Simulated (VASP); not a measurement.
RbBr:

```
Rb Br
1.0
     0.00000    3.59822    3.59822
     3.59822    0.00000    3.59822
     3.59822    3.59822    0.00000
Rb Br
1 1
Direct
  0.00000 0.00000 0.00000
  0.50000 0.50000 0.50000
```

This cell differs from its parent crystal: strain +4.0%.

Base run:

- Program: VASP 6.6.1
- Functional: r2SCAN
- Potentials or basis: VASP PAW PBE potentials, release 64 (Rb_sv, Br)
- Cutoff: 520 eV
- k mesh: 6 × 6 × 6
- Occupations: gaussian, width 0.01 eV
- Spin: no spin polarisation

Its results: band gap on the k mesh 4.62 eV; pressure -1.2 GPa.

The run is repeated on the same cell with these changes: functional from r2SCAN to PBE; occupations from gaussian, width 0.01 eV to fermi-dirac, width 0.02 eV. What comes out?

Band gap on the k mesh 4.02 eV; pressure -0.7 GPa.

Caveats: the PAW data sets were made with another functional, which shifts forces and pressure a little (at least some runs).

Wall-clock times with 2 atoms in the input: PBE single point, 16 s; r2SCAN single point, 61 s. They ran on one MPI rank of Intel Xeon Platinum 8559C (Emerald Rapids). The times give a sense of scale, and aren't a controlled comparison. The hosts were shared with other jobs, which can slow a run.
